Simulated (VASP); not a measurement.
Here is a VASP 6.6.1 calculation.

The input INCAR:

```
  PREC = Accurate
  ENCUT = 520
  EDIFF = 1E-7
  ISMEAR = 0
  SIGMA = 0.05
  LREAL = F
  LASPH = T
  NELM = 100
  ALGO = Normal
  ISIF = 2
  LWAVE = F
  LCHARG = F
  LDIPOL = T
  IDIPOL = 3
  DIPOL = 0.5 0.5 0.336
  GGA = PS
  NBANDS = 85
```

Contents of KPOINTS:

```
regular mesh
0
Gamma
  3 6 1
```

The input POSCAR:

```
Sn5H2
1.0
    9.2511606991      0.0000000000      0.0000000000
    0.0000000000      4.6255803495      0.0000000000
    0.0000000000      0.0000000000     20.4076949379
Sn H
10 4
Direct
    0.5000000000      0.0000000000      0.2457963278
    0.0000000000      0.0000000000      0.2457963278
    0.7500000000      0.0000000000      0.3259322579
    0.2500000000      0.0000000000      0.3259322579
    0.8393305902      0.5000000000      0.3930092997
    0.2526717226      0.5000000000      0.4045201799
    0.0081865255      0.5000000000      0.5114425615
    0.5534429798      0.5000000000      0.4455166023
    0.1917487772      0.0000000000      0.5137577366
    0.4978550738      0.0000000000      0.5137577366
    0.5092148627      0.3035343313      0.1962100729
    0.5092148627     -0.3035343313      0.1962100729
   -0.0092148627     -0.3035343313      0.1962100729
   -0.0092148627      0.3035343313      0.1962100729
```

Potentials or basis: VASP PAW PBE potentials, release 64 (Sn_d, H).

Command:

```bash
$ cat potpaw_PBE.64/Sn_d/POTCAR potpaw_PBE.64/H/POTCAR > POTCAR
$ mpirun -np 1 vasp_std > vasp.out
```

Problem. What does it give for the band gap on the k mesh?

Solution. Zero (bands 72 and 73 overlap by 0.46 eV).

Problem. Predict the largest force.

Solution. 0.856 eV/Å.

Forces on the atoms (eV/Å):
```
Sn  -0.059  0.000  0.154
Sn  -0.165  0.000 -0.140
Sn   0.465  0.000 -0.239
Sn  -0.462  0.000 -0.580
Sn  -0.005  0.000 -0.003
Sn   0.002  0.000 -0.007
Sn  -0.002  0.000  0.003
Sn   0.002  0.000 -0.002
Sn  -0.001  0.000 -0.018
Sn  -0.002  0.000  0.856
H   -0.007  0.028  0.046
H   -0.007 -0.028  0.046
H    0.120 -0.006 -0.058
H    0.120  0.006 -0.058
```

Caveat: the PAW data sets were made with another functional, which shifts forces and pressure a little; spin-orbit coupling is left out, which moves the levels of the heavy elements.

Run time: the PBEsol single point behind this (14 atoms in its input) took 15 min of wall time on one MPI rank of Intel Xeon 6975P-C (Granite Rapids). The host was shared with other jobs.
